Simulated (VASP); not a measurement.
# PbSeS in VASP: further runs

PbSeS is run at these levels: PBE, PBEsol, LDA; tasks: relaxation of cell and atoms.

All numbers are computed with VASP 6.6.1; they aren't measurements. Logs are shortened: lines on timing, memory, paths and dates and some standing lists are left out, and cuts for length are marked.

## 1. The cell of the first run

The cell holds a slab with vacuum, 3 atoms: a = 3.484 Å, b = 3.484 Å, c = 18.000 Å, α = 90.00°, β = 90.00°, γ = 120.00°.

## 2. Relaxation of cell and atoms, PBE

Input file INCAR:

```
  ALGO = Normal
  DIPOL = 0.5 0.5 0.500
  EDIFF = 1E-7
  EDIFFG = -0.005
  ENCUT = 500
  GGA = PE
  GGA_COMPAT = False
  IBRION = 2
  IDIPOL = 3
  ISIF = 3
  ISMEAR = -1
  LASPH = True
  LATTICE_CONSTRAINTS = .TRUE. .TRUE. .FALSE.
  LCHARG = False
  LDIPOL = True
  LREAL = False
  LWAVE = False
  NELM = 120
  NELMDL = -8
  NELMIN = 4
  NSW = 80
  PREC = Accurate
  SIGMA = 0.02
```

Input file KPOINTS:

```
k-points
0
Gamma
  12 12 1
```

Input file POSCAR:

```
PbSeS
1.0
    3.4840157650      0.0000000000      0.0000000000
   -1.7420078825      3.0172461597      0.0000000000
    0.0000000000      0.0000000000     18.0000000000
Pb S Se
1 1 1
Direct
    0.3333333333      0.6666666667      0.5000000000
    0.6666666667      0.3333333333      0.5944921161
    0.6666666667      0.3333333333      0.4055078839
```

Potentials or basis: VASP PAW PBE potentials, release 64 (Pb_d, S, Se).

The run is started by

```sh
> cat potpaw_PBE.64/Pb_d/POTCAR potpaw_PBE.64/S/POTCAR potpaw_PBE.64/Se/POTCAR > POTCAR
> mpirun -np 1 vasp_std > vasp.out
```

OUTCAR:

```text
EDIFF = 1E-7
   EDIFFG = -0.005
   ENCUT = 500
   GGA = PE
   IBRION = 2
   ISIF = 3
   ISMEAR = -1
   LASPH = True
   LREAL = False
   NELM = 120
   NELMDL = -8
   NELMIN = 4
   NSW = 80
   PREC = Accurate

 ion  position               nearest neighbor table
   1  0.333  0.667  0.500-   2 2.63   3 2.63   2 2.63   3 2.63   2 2.63   3 2.63
   2  0.667  0.333  0.594-   1 2.63   1 2.63   1 2.63
   3  0.667  0.333  0.406-   1 2.63   1 2.63   1 2.63

  LATTYP: Found a hexagonal cell.
 ALAT       =     3.4840157650
 C/A-ratio  =     5.1664519377

  Lattice vectors:

 A1 = (   3.4840157650,   0.0000000000,   0.0000000000)
 A2 = (  -1.7420078825,   3.0172461597,   0.0000000000)
 A3 = (   0.0000000000,   0.0000000000,  18.0000000000)

Analysis of symmetry for initial positions (statically):
=====================================================================
 Subroutine PRICEL returns:
 Original cell was already a primitive cell.

 Routine SETGRP: Setting up the symmetry group for a
 hexagonal supercell.

 Subroutine GETGRP returns: Found  6 space group operations
 (whereof  6 operations were pure point group operations)
 out of a pool of 24 trial point group operations.

The static configuration has the point symmetry C_3v.

Analysis of symmetry for dynamics (positions and initial velocities):
=====================================================================
 Subroutine PRICEL returns:
 Original cell was already a primitive cell.

 Routine SETGRP: Setting up the symmetry group for a
 hexagonal supercell.

 Subroutine GETGRP returns: Found  6 space group operations
 (whereof  6 operations were pure point group operations)
 out of a pool of 24 trial point group operations.

The dynamic configuration has the point symmetry C_3v.

 Subroutine INISYM returns: Found  6 space group operations
 (whereof  6 operations are pure point group operations),
 and found     1 'primitive' translations

----------------------------------------------------------------------------------------

                                     Primitive cell

[... 123 lines left out ...]
   NGX = 13   NGY = 13   NGZ = 65

--------------------------------------- Ionic step        1  -------------------------------------------

 number of electron      25.9999999 magnetization

 Free energy of the ion-electron system (eV)
  ---------------------------------------------------
  ext. energy  EPLUGINS =         0.00000000
  ---------------------------------------------------
  free energy    TOTEN  =        -9.58967123 eV

  energy without entropy =       -9.58460079  energy(sigma->0) =       -9.58713601

------------------------ aborting loop because EDIFF is reached ----------------------------------------

  FORCE on cell =-STRESS in cart. coord.  units (eV):
  Direction    XX          YY          ZZ          XY          YZ          ZX
  --------------------------------------------------------------------------------------
  -------------------------------------------------------------------------------------
  Total        8.5027724      8.5027724      5.9383671      0.0000000      0.0000000     -0.0000000
  in kB       71.9959018     71.9959018     50.2821992      0.0000000      0.0000000     -0.0000000
  external PRESSURE =      64.7580009 kB  Pullay stress =       0.0000000 kB
[... 18 lines left out ...]
  FREE ENERGIE OF THE ION-ELECTRON SYSTEM (eV)
  ---------------------------------------------------
  free  energy   TOTEN  =        -9.5896712313 eV

  energy  without entropy=       -9.5846007916  energy(sigma->0) =       -9.58713601

 dipolmoment           0.000000      0.000000     -0.162283 electrons x Angstroem

--------------------------------------- Ionic step        2  -------------------------------------------

 number of electron      26.0000000 magnetization

------------------------ aborting loop because EDIFF is reached ----------------------------------------
[... 63 lines left out ...]
  FREE ENERGIE OF THE ION-ELECTRON SYSTEM (eV)
  ---------------------------------------------------
  free  energy   TOTEN  =       -10.5092689860 eV

  energy  without entropy=      -10.5050324805  energy(sigma->0) =      -10.50715073

[... ionic steps 4 to 12 ...]

--------------------------------------- Ionic step       13  -------------------------------------------

 number of electron      26.0000001 magnetization

------------------------ aborting loop because EDIFF is reached ----------------------------------------
[... 69 lines left out ...]
--------------------------------------- Ionic step       15  -------------------------------------------

 number of electron      26.0000001 magnetization

 dipolmoment           0.000000      0.000000      0.021132 electrons x Angstroem

 Free energy of the ion-electron system (eV)
  ---------------------------------------------------
  ext. energy  EPLUGINS =         0.00000000
  ---------------------------------------------------
  free energy    TOTEN  =       -10.51365796 eV

  energy without entropy =      -10.51014649  energy(sigma->0) =      -10.51190222

 E-fermi :  -2.6404     XC(G=0):  -3.8833

 val. band max:       -2.6617105890   @ k =   0.4167   0.0833   0.0000
 cond. band min:      -2.6132872537   @ k =   0.1667   0.0000   0.0000
 fundamental gap:      0.0484233353
 Fermi energy:        -2.6404449831

 k-point     1 :       0.0000    0.0000    0.0000
  band No.  band energies     occupation
      1     -19.2536      2.00000
      2     -19.2536      2.00000
      3     -19.1738      2.00000
      4     -19.1295      2.00000
      5     -19.1295      2.00000
      6     -15.9363      2.00000
[... 359 lines left out ...]
      6     -14.3060      2.00000
[... 9 lines left out ...]
     16       3.2134      0.00000
     17       3.2964      0.00000

------------------------ aborting loop because EDIFF is reached ----------------------------------------

 vacuum level on the upper side and lower side of the slab       (xc-potential included)         0.074        -0.208

  FORCE on cell =-STRESS in cart. coord.  units (eV):
  Direction    XX          YY          ZZ          XY          YZ          ZX
  --------------------------------------------------------------------------------------
  -------------------------------------------------------------------------------------
  Total        0.0072249      0.0072249     -0.0068527      0.0000000      0.0000000      0.0000000
  in kB        0.0508883      0.0508883     -0.0482671      0.0000000      0.0000000      0.0000000
  external PRESSURE =       0.0178365 kB  Pullay stress =       0.0000000 kB
[... 18 lines left out ...]
  FREE ENERGIE OF THE ION-ELECTRON SYSTEM (eV)
  ---------------------------------------------------
  free  energy   TOTEN  =       -10.5136579584 eV

  energy  without entropy=      -10.5101464865  energy(sigma->0) =      -10.51190222

 reached required accuracy - stopping structural energy minimisation

 vacuum level on the upper side and lower side of the slab         3.613         3.322
```

CONTCAR:

```text
PbSeS
   1.00000000000000
     3.8199713320851898    0.0000000000000000    0.0000000000000000
    -1.9099856660425949    3.3081922153455956    0.0000000000000000
     0.0000000000000000    0.0000000000000000   18.0000000000000000
  Pb              S               Se
     1     1     1
Direct
     0.3333333332999970    0.6666666667000030    0.5054522801087877
     0.6666666667000030    0.3333333332999970    0.5960610477862275
     0.6666666667000030    0.3333333332999970    0.3984866721049846

  0.00000000E+00  0.00000000E+00  0.00000000E+00
  0.00000000E+00  0.00000000E+00  0.00000000E+00
  0.00000000E+00  0.00000000E+00  0.00000000E+00
```

Run time: 11 min. Hardware: 1 thread of Intel Xeon Platinum 8259CL at 2.50GHz (Skylake/Cascade Lake), shared host; peak memory 0.38 GiB.

What came out:

| Quantity | Value |
| --- | --- |
| Free energy | -10.5137 eV |
| Relaxed cell | a = 3.820 Å, b = 3.820 Å, c = 18.000 Å, α = 90.00°, β = 90.00°, γ = 120.00° |
| Space group after relaxing (to 0.1 Å) | P3m1 (No. 156) |
| Energy gained by relaxing | 308.0 meV/atom |
| Ionic steps | 15 |
| Band gap on the k mesh | zero (bands 13 and 14 overlap by 0.45 eV) |

Forces in eV/Å, atoms in the order of the input:
```
Pb   0.000  0.000  0.002
S    0.000  0.000  0.001
Se   0.000  0.000 -0.003
```

The path:
| step | energy change (eV) | largest force (eV/Å) | pressure (GPa) | volume (Å³) |
| --- | --- | --- | --- | --- |
| 1 | 0.0000 | 2.7578 | 6.48 | 189.22 |
| 2 | -0.8505 | 0.2908 | -1.06 | 244.50 |
| 3 | -0.9196 | 0.2287 | 0.00 | 228.68 |
| 4 | -0.9199 | 0.2105 | -0.08 | 229.64 |
| 5 | -0.9224 | 0.0963 | -0.01 | 229.06 |
| 6 | -0.9229 | 0.0611 | 0.05 | 228.62 |
| 7 | -0.9232 | 0.0480 | 0.03 | 228.63 |
| 8 | -0.9237 | 0.0174 | -0.04 | 228.66 |
| 9 | -0.9239 | 0.0127 | -0.01 | 228.01 |
| 10 | -0.9240 | 0.0066 | 0.01 | 227.28 |
| 11 | -0.9240 | 0.0079 | 0.01 | 227.44 |
| 12 | -0.9240 | 0.0086 | 0.01 | 227.52 |
| 13 | -0.9240 | 0.0085 | 0.01 | 227.49 |
| 14 | -0.9240 | 0.0084 | 0.01 | 227.46 |
| 15 | -0.9240 | 0.0027 | 0.00 | 227.47 |

Final structure:
```xyz
3
Lattice="3.8200 0.0000 0.0000 -1.9100 3.3082 0.0000 0.0000 0.0000 18.0000" Properties=species:S:1:pos:R:3 pbc="T T T"
Pb    0.0000    2.2055    9.0981
S     1.9100    1.1027   10.7291
Se    1.9100    1.1027    7.1728
```

Caveat: the volume moved by over 15 % at a fixed basis, so the end points are rough; the relaxation moved the vacuum too, so the length across it says nothing of the material; spin-orbit coupling is left out, which moves the levels of the heavy elements.

## 3. Relaxation of cell and atoms, PBEsol

This run uses another cell than the first one.

Input file INCAR:

```
ALGO     = Normal         # electronic algorithm
DIPOL    = 0.5 0.5 0.294
EDIFF    = 1E-7           # SCF threshold, eV
EDIFFG   = -0.005         # ionic threshold
ENCUT    = 500            # plane-wave cutoff, eV
GGA      = PS             # functional
GGA_COMPAT= False        
IBRION   = 2              # ionic algorithm
IDIPOL   = 3            
ISIF     = 3              # what is computed and relaxed
ISMEAR   = -1             # smearing method
LASPH    = True           # aspherical terms in the spheres
LATTICE_CONSTRAINTS= .TRUE. .TRUE. .FALSE.
LCHARG   = False          # write CHGCAR
LDIPOL   = True         
LREAL    = False          # projectors in reciprocal space
LWAVE    = False          # write WAVECAR
NELM     = 120            # most SCF steps
NELMDL   = -8           
NELMIN   = 4            
NSW      = 80             # ionic steps
PREC     = Accurate       # precision mode
SIGMA    = 0.02           # smearing width, eV
```

KPOINTS is that of step 2.

Input file POSCAR:

```
PbSeS
1.0
    3.8236397680      0.0000000000      0.0000000000
   -1.9118198840      3.3113691740      0.0000000000
    0.0000000000      0.0000000000     30.6034323592
Pb S Se
1 1 1
Direct
    0.3333333333      0.6666666667      0.2971714100
    0.6666666667      0.3333333333      0.3505088221
    0.6666666667      0.3333333333      0.2345737479
```

Potentials or basis: VASP PAW PBE potentials, release 64 (Pb_d, S, Se).

The run is started by

```sh
> cat potpaw_PBE.64/Pb_d/POTCAR potpaw_PBE.64/S/POTCAR potpaw_PBE.64/Se/POTCAR > POTCAR
> mpirun -np 1 vasp_std > vasp.out
```

Wall time 13 min (1 thread of Intel Xeon Platinum 8259CL at 2.50GHz (Skylake/Cascade Lake), shared host); peak memory 0.55 GiB.

Results (log left out):

- Free energy: -11.5126 eV
- Relaxed cell: a = 3.738 Å, b = 3.738 Å, c = 30.603 Å, α = 90.00°, β = 90.00°, γ = 120.00°
- Space group after relaxing (to 0.1 Å): P3m1 (No. 156)
- Energy gained by relaxing: 11.4 meV/atom
- Ionic steps: 9
- Largest force after relaxing: 0.004 eV/Å
- Band gap on the k mesh: zero (bands 13 and 14 overlap by 0.55 eV)

Forces on the atoms (eV/Å):
```
Pb   0.000  0.000  0.000
S    0.000  0.000  0.003
Se   0.000  0.000 -0.004
```

Step by step:
```csv
step,energy change (eV),largest force (eV/Å),pressure (GPa),volume (Å³)
1,0.0000,0.2587,-0.51,387.48
2,-0.0342,0.0447,0.02,370.35
3,-0.0342,0.0352,0.01,370.82
4,-0.0342,0.0287,-0.01,371.15
5,-0.0343,0.0099,-0.01,370.97
6,-0.0343,0.0128,-0.01,370.82
7,-0.0343,0.0085,0.00,370.32
8,-0.0343,0.0088,0.00,370.34
9,-0.0343,0.0038,0.00,370.34
```

Final structure:
```
CELL_PARAMETERS angstrom
3.73810 0.00000 0.00000
-1.86905 3.23729 0.00000
0.00000 0.00000 30.60343
ATOMIC_POSITIONS crystal
Pb 0.33333 0.66667 0.29718
S 0.66667 0.33333 0.35022
Se 0.66667 0.33333 0.23485
```

Levels at points of the mesh, in eV from the Fermi level:
```
           k point  band 10  band 11  band 12  band 13  band 14  band 15  band 16  band 17
(0.00, 0.00, 0.00)    -0.71    -0.71     0.26     0.28     0.28     4.02     5.07     5.07
(0.50, 0.00, 0.00)    -3.62    -1.98    -0.53    -0.41    -0.27     2.75     4.51     5.28
```

Caveat: the relaxation moved the vacuum too, so the length across it says nothing of the material; the PAW data sets were made with another functional, which shifts forces and pressure a little; spin-orbit coupling is left out, which moves the levels of the heavy elements.

(Continued in part 2 of 2.)

The gap in the log of VASP goes by the Fermi energy; the results here count the filled bands.